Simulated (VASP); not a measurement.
# TiTe2WS2 (an interface model) in VASP: single point with PBEsol+D3(BJ)

Aim: the single point of TiTe2WS2 (an interface model) with PBEsol+D3(BJ).

Everything below comes from runs of VASP 6.6.1. Logs are shortened: lines on timing, memory, paths and dates and some standing lists are left out, and cuts for length are marked.

## Step 1: The cell of the first run

The cell holds layers of an interface, 6 atoms: a = 3.450 Å, b = 3.450 Å, c = 24.700 Å, α = 90.00°, β = 90.00°, γ = 120.00°.

## Step 2: Single point, PBEsol+D3(BJ)

INCAR

```
PREC = Accurate ; ENCUT = 400
EDIFF = 1E-6 ; ISMEAR = 0
SIGMA = 0.04 ; LREAL = F
LASPH = T ; NELM = 120
ALGO = Normal ; ISIF = 2
LWAVE = F ; LCHARG = F
LDIPOL = T ; IDIPOL = 3
DIPOL = 0.5 0.5 0.508 ; GGA = PS
IVDW = 12 ; NBANDS = 34
GGA_COMPAT = F ; NELMDL = -8
```

KPOINTS

```
Automatic mesh
0
Gamma
  12 12 1
```

POSCAR

```
TiTe2WS2
1.0
    3.4500127842      0.0000000000      0.0000000000
   -1.7250063921      2.9877987146      0.0000000000
    0.0000000000      0.0000000000     24.7000000000
Te W S Ti
2 1 2 1
Direct
    0.6666666667      0.3333333333      0.3110190961
    0.6666666667      0.3333333333      0.4588602826
    0.3333333333      0.6666666667      0.3848528955
    0.3333333333      0.6666666667      0.5749534696
    0.0000000000      0.0000000000      0.6865381421
    0.6666666667      0.3333333333      0.6311445350
```

Potentials or basis: VASP PAW PBE potentials, release 64 (Te, W_sv, S, Ti_sv).

Command:

```
> cat potpaw_PBE.64/Te/POTCAR potpaw_PBE.64/W_sv/POTCAR potpaw_PBE.64/S/POTCAR potpaw_PBE.64/Ti_sv/POTCAR > POTCAR
> mpirun -np 1 vasp_std > vasp.out
```

OUTCAR:

```text
PREC = Accurate
   ENCUT = 400
   EDIFF = 1E-6
   ISMEAR = 0
   LREAL = F
   LASPH = T
   NELM = 120
   ISIF = 2
   GGA = PS
   IVDW = 12
   NELMDL = -8
 IVDW          = 12

 ion  position               nearest neighbor table
   1  0.667  0.333  0.311-   3 2.70   3 2.70   3 2.70   2 3.65
   2  0.667  0.333  0.459-   3 2.70   3 2.70   3 2.70   1 3.65
   3  0.333  0.667  0.385-   1 2.70   1 2.70   1 2.70   2 2.70   2 2.70   2 2.70
   4  0.333  0.667  0.575-   6 2.43   6 2.43   6 2.43
   5  0.000  0.000  0.687-   6 2.42   6 2.42   6 2.42
   6  0.667  0.333  0.631-   5 2.42   5 2.42   5 2.42   4 2.43   4 2.43   4 2.43

  LATTYP: Found a hexagonal cell.
 ALAT       =     3.4500127842
 C/A-ratio  =     7.1593937603

  Lattice vectors:

 A1 = (   3.4500127842,   0.0000000000,   0.0000000000)
 A2 = (  -1.7250063921,   2.9877987146,   0.0000000000)
 A3 = (   0.0000000000,   0.0000000000,  24.7000000000)

Analysis of symmetry for initial positions (statically):
=====================================================================
 Subroutine PRICEL returns:
 Original cell was already a primitive cell.

 Routine SETGRP: Setting up the symmetry group for a
 hexagonal supercell.

 Subroutine GETGRP returns: Found  6 space group operations
 (whereof  6 operations were pure point group operations)
 out of a pool of 24 trial point group operations.

The static configuration has the point symmetry C_3v.

Analysis of symmetry for dynamics (positions and initial velocities):
=====================================================================
 Subroutine PRICEL returns:
 Original cell was already a primitive cell.

 Routine SETGRP: Setting up the symmetry group for a
 hexagonal supercell.

 Subroutine GETGRP returns: Found  6 space group operations
 (whereof  6 operations were pure point group operations)
 out of a pool of 24 trial point group operations.

The dynamic configuration has the point symmetry C_3v.

 Subroutine INISYM returns: Found  6 space group operations
 (whereof  6 operations are pure point group operations),
 and found     1 'primitive' translations

----------------------------------------------------------------------------------------

                                     Primitive cell

  volume of cell :     254.6062

  direct lattice vectors                    reciprocal lattice vectors
     3.450012784  0.000000000  0.000000000     0.289853998  0.167347284  0.000000000
    -1.725006392  2.987798715  0.000000000     0.000000000  0.334694568  0.000000000
     0.000000000  0.000000000 24.700000000     0.000000000  0.000000000  0.040485830

  length of vectors
     3.450012784  3.450012784 24.700000000     0.334694568  0.334694568  0.040485830

  position of ions in fractional coordinates (direct lattice)
     0.666666667  0.333333333  0.311019096
     0.666666667  0.333333333  0.458860283
     0.333333333  0.666666667  0.384852896
     0.333333333  0.666666667  0.574953470
     0.000000000  0.000000000  0.686538142
     0.666666667  0.333333333  0.631144535

  ion indices of the primitive-cell ions
   primitive index   ion index
                 1           1
                 2           2
                 3           3
                 4           4
                 5           5
                 6           6

----------------------------------------------------------------------------------------

 KPOINTS: Automatic mesh

Automatic generation of k-mesh.
 Grid dimensions read from file:
 generate k-points for:   12   12    1

 Generating k-lattice:

  Cartesian coordinates                     Fractional coordinates (reciprocal lattice)
     0.024154500  0.013945607  0.000000000     0.083333333 -0.000000000  0.000000000
     0.000000000  0.027891214  0.000000000     0.000000000  0.083333333  0.000000000
     0.000000000  0.000000000  0.040485830     0.000000000  0.000000000  1.000000000

  Length of vectors
     0.027891214  0.027891214  0.040485830

  Shift w.r.t. Gamma in fractional coordinates (k-lattice)
     0.000000000  0.000000000  0.000000000

 Subroutine IBZKPT returns following result:
 ===========================================

 Found     19 irreducible k-points:

 Following reciprocal coordinates:
            Coordinates               Weight
  0.000000  0.000000  0.000000      1.000000
  0.083333 -0.000000  0.000000      6.000000
  0.166667 -0.000000  0.000000      6.000000
  0.250000 -0.000000  0.000000      6.000000
  0.333333  0.000000  0.000000      6.000000
  0.416667  0.000000  0.000000      6.000000
[... 11 lines left out ...]
  0.333333  0.250000  0.000000     12.000000
  0.333333  0.333333  0.000000      2.000000
   k-points           NKPTS =     19   k-points in BZ     NKDIM =     19   number of bands    NBANDS=     34
   number of dos      NEDOS =    301   number of ions     NIONS =      6
   total plane-waves  NPLWV =  93312
   dimension x,y,z NGX =    24 NGY =   24 NGZ =  162
   dimension x,y,z NGXF=    48 NGYF=   48 NGZF=  324
   ions per type =               2   1   2   1
   NGX,Y,Z   is equivalent  to a cutoff of  11.56, 11.56, 10.90 a.u.
   NGXF,Y,Z  is equivalent  to a cutoff of  23.13, 23.13, 21.81 a.u.
 SYSTEM =  unknown system
   PREC   = accura    normal or accurate (medium, high low for compatibility)
   ISTART =      0    job   : 0-new  1-cont  2-samecut
   ICHARG =      2    charge: 1-file 2-atom 10-const
   ISPIN  =      1    spin polarized calculation?
   LNONCOLLINEAR =      F non collinear calculations
   LSORBIT =      F    spin-orbit coupling
   LASPH  =      T    aspherical Exc in radial PAW
   ENCUT  =  400.0 eV  29.40 Ry    5.42 a.u.   5.63  5.63 40.28*2*pi/ulx,y,z
   NELM   =    120;   NELMIN=  2; NELMDL= -8     # of ELM steps
   EDIFF  = 0.1E-05   stopping-criterion for ELM
   LREAL  =      F    real-space projection
   EDIFFG = 0.1E-04   stopping-criterion for IOM
   NSW    =      0    number of steps for IOM
   IBRION =     -1    ionic relax: 0-MD 1-quasi-New 2-CG
   NFREE  =      0    steps in history (QN), initial steepest desc. (CG)
   ISIF   =      2    stress and relaxation
   ISYM   =      2    0-nonsym 1-usesym 2-fastsym
   POTIM  = 0.5000    time-step for ionic-motion
   TEBEG  =    0.0;   TEEND  =   0.0 temperature during run
   PSTRESS=    0.0 pullay stress
   NELECT =      50.0000    total number of electrons
   NUPDOWN=      -1.0000    fix difference up-down
   EMIN   =  10.00;   EMAX   =-10.00  energy-range for DOS
   EFERMI =   0.00;   METHOD = LEGACY
   ISMEAR =     0;   SIGMA  =   0.04  broadening in eV -4-tet -1-fermi 0-gaus
   EFERMI_NEDOS =   21; number of points for ismear=-14 and -15
   IALGO  =     38    algorithm
   IMIX   =      4    mixing-type and parameters
     AMIX     =   0.40;   BMIX     =  1.00
     AMIX_MAG =   1.60;   BMIX_MAG =  1.00
  volume/ion in A,a.u.               =      42.43       286.36
  Fermi-wavevector in a.u.,A,eV,Ry     =   0.951572  1.798211 12.319940  0.905490
  Thomas-Fermi vector in A             =   2.080055
   LORBIT       =      0    0 simple, 1 ext, 2 COOP (PROOUT), +10 PAW based schemes
   GGA     = PS    functional components
   LHFCALC =     F    Hartree Fock is set to
   AEXX    =    0.0000 exact exchange contribution
   IVDW    =    12    specifies the selected vdW correction
   LEPSILON=     F    determine dielectric tensor
   LRPA    =     F    only Hartree local field effects (RPA)
 non-spin polarized calculation
 Gauss-broadening in eV      SIGMA  =   0.04
  energy-cutoff  :      400.00
  volume of cell :      254.61
 maximum number of plane-waves:      4662
 NGX is ok and might be reduce to    24
   NGX = 11   NGY = 11   NGZ = 81

 dipolmoment           0.000000      0.000000     -0.010549 electrons x Angstroem

 number of electron      49.9999997 magnetization

 dipolmoment           0.000000      0.000000      0.047013 electrons x Angstroem

 Free energy of the ion-electron system (eV)
  ---------------------------------------------------
  ext. energy  EPLUGINS =         0.00000000
  ---------------------------------------------------
  free energy    TOTEN  =       -42.09524645 eV

  energy without entropy =      -42.09368240  energy(sigma->0) =      -42.09446443

 E-fermi :   0.9223     XC(G=0):  -5.7830

 val. band max:        0.9106247942   @ k =   0.5000  -0.0000   0.0000
 cond. band min:       0.9536089274   @ k =   0.4167   0.0000   0.0000
 fundamental gap:      0.0429841332
 Fermi energy:         0.9222749078

 k-point     1 :       0.0000    0.0000    0.0000
  band No.  band energies     occupation
      1     -72.6977      2.00000
      2     -56.6417      2.00000
      3     -36.9620      2.00000
      4     -36.8618      2.00000
      5     -36.8618      2.00000
      6     -32.9785      2.00000
[... 26 lines left out ...]
     33       4.8197      0.00000
     34       5.2850      0.00000

 k-point     2 :       0.0833   -0.0000    0.0000
  band No.  band energies     occupation
      1     -72.6973      2.00000
      2     -56.6410      2.00000
      3     -36.9601      2.00000
      4     -36.8711      2.00000
      5     -36.8640      2.00000
      6     -32.9769      2.00000
[... 26 lines left out ...]
     33       4.5934      0.00000
     34       4.6666      0.00000

 k-point     3 :       0.1667   -0.0000    0.0000
  band No.  band energies     occupation
      1     -72.6964      2.00000
      2     -56.6391      2.00000
      3     -36.9549      2.00000
      4     -36.8966      2.00000
      5     -36.8700      2.00000
      6     -32.9730      2.00000
[... 26 lines left out ...]
     33       4.2954      0.00000
     34       4.8959      0.00000

 k-point     4 :       0.2500   -0.0000    0.0000
  band No.  band energies     occupation
      1     -72.6951      2.00000
      2     -56.6363      2.00000
      3     -36.9478      2.00000
      4     -36.9311      2.00000
      5     -36.8783      2.00000
      6     -33.0005      2.00000
[... 26 lines left out ...]
     33       4.2152      0.00000
     34       5.1122      0.00000

 k-point     5 :       0.3333    0.0000    0.0000
  band No.  band energies     occupation
      1     -72.6938      2.00000
      2     -56.6335      2.00000
      3     -36.9654      2.00000
      4     -36.9406      2.00000
      5     -36.8865      2.00000
      6     -33.0303      2.00000
[... 436 lines left out ...]
 k-point    17 :       0.2500    0.2500    0.0000
  band No.  band energies     occupation
      1     -72.6926      2.00000
      2     -56.6308      2.00000
      3     -36.9741      2.00000
      4     -36.9335      2.00000
      5     -36.9205      2.00000
      6     -33.0369      2.00000
[... 26 lines left out ...]
     33       4.4871      0.00000
     34       5.4807      0.00000

 k-point    18 :       0.3333    0.2500    0.0000
  band No.  band energies     occupation
      1     -72.6921      2.00000
      2     -56.6298      2.00000
      3     -36.9759      2.00000
      4     -36.9343      2.00000
      5     -36.9309      2.00000
      6     -33.0378      2.00000
[... 26 lines left out ...]
     33       4.3673      0.00000
     34       5.4316      0.00000

 k-point    19 :       0.3333    0.3333    0.0000
  band No.  band energies     occupation
      1     -72.6919      2.00000
      2     -56.6295      2.00000
      3     -36.9653      2.00000
      4     -36.9506      2.00000
      5     -36.9300      2.00000
      6     -33.0232      2.00000
[... 26 lines left out ...]
     33       4.1825      0.00000
     34       5.5426      0.00000

------------------------ aborting loop because EDIFF is reached ----------------------------------------

 vacuum level on the upper side and lower side of the slab       (xc-potential included)         0.153        -0.648

 Edisp (eV)   -2.17972

 E8    (eV) :    -1.4897

  FORCE on cell =-STRESS in cart. coord.  units (eV):
  Direction    XX          YY          ZZ          XY          YZ          ZX
  --------------------------------------------------------------------------------------
  -------------------------------------------------------------------------------------
  Total      -2.43316    -2.43316     0.07461     0.00000     0.00000     0.00000
  in kB     -15.31134   -15.31134     0.46953     0.00000     0.00000     0.00000
  external pressure =      -10.05 kB  Pullay stress =        0.00 kB

 VOLUME and BASIS-vectors are now :
 -----------------------------------------------------------------------------
  energy-cutoff  :      400.00
  volume of cell :      254.61
      direct lattice vectors                 reciprocal lattice vectors
     3.450012784  0.000000000  0.000000000     0.289853998  0.167347284  0.000000000
    -1.725006392  2.987798715  0.000000000     0.000000000  0.334694568  0.000000000
     0.000000000  0.000000000 24.700000000     0.000000000  0.000000000  0.040485830

 POSITION                                       TOTAL-FORCE (eV/Angst)
 -----------------------------------------------------------------------------------
      1.72501      0.99593      7.68217         0.000000      0.000000     -0.039001
      1.72501      0.99593     11.33385         0.000000      0.000000      0.037820
     -0.00000      1.99187      9.50587         0.000000      0.000000     -0.000491
     -0.00000      1.99187     14.20135        -0.000000      0.000000     -0.020618
      0.00000      0.00000     16.95749         0.000000      0.000000      0.023892
      1.72501      0.99593     15.58927         0.000000     -0.000000     -0.001602
 -----------------------------------------------------------------------------------
    total drift:                                0.000000      0.000000      0.001499

  FREE ENERGIE OF THE ION-ELECTRON SYSTEM (eV)
  ---------------------------------------------------
  free  energy   TOTEN  =       -44.2749635927 eV

  energy  without entropy=      -44.2733995376  energy(sigma->0) =      -44.27418157

 vacuum level on the upper side and lower side of the slab         6.391         5.569
```

Wall time 6.4 min (1 thread of Intel Xeon (Emerald Rapids), shared host); peak memory 0.37 GiB.

Results:

| Item | Value |
| --- | --- |
| Free energy | -44.2750 eV |
| Largest force | 0.039 eV/Å |
| Band gap on the k mesh | zero (bands 25 and 26 overlap by 0.15 eV) |
| Dispersion energy per atom | -0.363 eV |

Forces in eV/Å, atoms in the order of the input:
```
Te   0.000  0.000 -0.039
Te   0.000  0.000  0.038
W    0.000  0.000  0.000
S    0.000  0.000 -0.021
S    0.000  0.000  0.024
Ti   0.000  0.000 -0.002
```

Levels at points of the mesh, in eV from the Fermi level:
| k point | band 22 | band 23 | band 24 | band 25 | band 26 | band 27 | band 28 | band 29 |
| --- | --- | --- | --- | --- | --- | --- | --- | --- |
| (0.00, 0.00, 0.00) | -0.59 | -0.25 | -0.25 | -0.08 | 0.27 | 0.27 | 1.17 | 3.49 |
| (0.50, 0.00, 0.00) | -1.70 | -1.66 | -0.87 | -0.11 | -0.01 | 1.27 | 1.61 | 2.18 |

Caveat: the PAW data sets were made with another functional, which shifts forces and pressure a little; spin-orbit coupling is left out, which moves the levels of the heavy elements.

The gap in the log of VASP goes by the Fermi energy; the results here count the filled bands.